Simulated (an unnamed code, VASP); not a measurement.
## One calculation of Cu, two programs

```xyz
1
Lattice="-1.4415 1.4415 1.3600 1.4415 -1.4415 1.3600 1.4487 1.4487 -1.3600" Properties=species:S:1:pos:R:3 pbc="T T T"
Cu    0.0000    0.0000    0.0000
```

Change from the starting cell: strain +0.0050 x Voigt [0, 0, 0, 0, 0, 1], atoms carried along.

Alike in both runs: task single point; functional PBEsol; k mesh 30 × 30 × 30; occupations gaussian, width 0.15 eV; no spin polarisation.

|  | VASP | unnamed code |
| --- | --- | --- |
| version | VASP 6.6.1 | unnamed code |
| potentials or method | VASP PAW PBE potentials, release 64 (Cu_sv_GW) | scalar-relativistic, plane waves, PAW |
| plane-wave cutoff (eV) | 820 | 420 |
| valence electrons in the cell | 19 | 19 |

VASP gave:

| Item | Value |
| --- | --- |
| gap on the k mesh at the Fermi level (eV) | none |
| pressure (GPa) | -0.7 |
| traceless stress, the component that is largest in VASP (GPa) | -0.61 |

Question: What did the unnamed code give for the same quantities?

Answer: gap on the k mesh at the Fermi level (eV): none; pressure (GPa): 0.0; traceless stress, the component that is largest in VASP (GPa): -0.61.

VASP's potentials were made for PBE, not for PBEsol. A gap of «none» marks a metal or a gap that the smearing closes.

Time and hardware:

- unnamed code: 37 s of wall time on 1 thread of an Arm Neoverse V1, started by `dft run input.yaml --threads 1 --pin off --max-ram 2560MiB --backend cpu --events-out ev --progress --plain --runs-dir out`.

Each time is that of a single run on a host shared with other jobs, which can slow it. A run may also have computed things that aren't shown. The unnamed code was a development build.
